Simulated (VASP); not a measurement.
A run of VASP 6.6.1 is set up as follows.

Contents of INCAR:

```
SYSTEM = MgO
PREC = Accurate
ENCUT = 600
EDIFF = 1E-8
ISMEAR = 0
SIGMA = 0.01
LREAL = .FALSE.
LASPH = .TRUE.
NELM = 100
ALGO = Normal
ISIF = 3
LWAVE = .FALSE.
LCHARG = .TRUE.
GGA = CA
IBRION = 6
NFREE = 2
POTIM = 0.015
NSW = 1
```

File KPOINTS:

```
Automatic mesh
0
G
  12 12 6
  0 0 0
```

File POSCAR:

```
MgO
1.0
    3.3465343572      0.0000000000      0.0000000000
   -1.6732671786      2.8981837680      0.0000000000
    0.0000000000      0.0000000000      4.0279805835
Mg O
2 2
Direct
    0.6666666667      0.3333333333      0.7500000000
    0.3333333333      0.6666666667      0.2500000000
    0.6666666667      0.3333333333      0.2500000000
    0.3333333333      0.6666666667      0.7500000000
```

Potentials or basis: VASP PAW LDA potentials, release 64 (Mg, O).

Command:

```sh
$ cat potpaw_LDA.64/Mg/POTCAR potpaw_LDA.64/O/POTCAR > POTCAR
$ mpirun -np 1 vasp_std > vasp.out
```

**Question.** What does it give for the Voigt bulk modulus?

**Answer.** 203 GPa.

**Question.** Estimate the highest phonon frequency at Γ, LO-TO splitting left out.

**Answer.** 633 cm⁻¹.

Clamped-ion elastic tensor (GPa):
```
374 127 100   0   0   0
127 374 100   0   0   0
100 100 423   0   0   0
  0   0   0 130   0   0
  0   0   0   0 130   0
  0   0   0   0   0 124
```

Pressure term: the cell is under a pressure of 13.1 GPa, the mean of the first three numbers on OUTCAR's first "in kB" line. VASP's IBRION = 6 tables leave the pressure out of the nine constants of the upper-left block (C11, C12, …, C33). This is a convention, and it matters only for a stressed cell: the moduli and the test of stability need the slopes of stress against strain, which include it. So 13.1 GPa was added to those nine, and the others, such as C44, are unchanged. That makes C11 267 GPa in place of 253, and the Voigt bulk modulus 203 GPa in place of 190.

Caveat: the cell is under stress, which shifts elastic constants.

The LDA elastic-constant run behind this (4 atoms in its input) needed 13 min of wall time on one MPI rank of Intel Xeon 6975P-C (Granite Rapids). The host was shared with other jobs, which can slow a run.
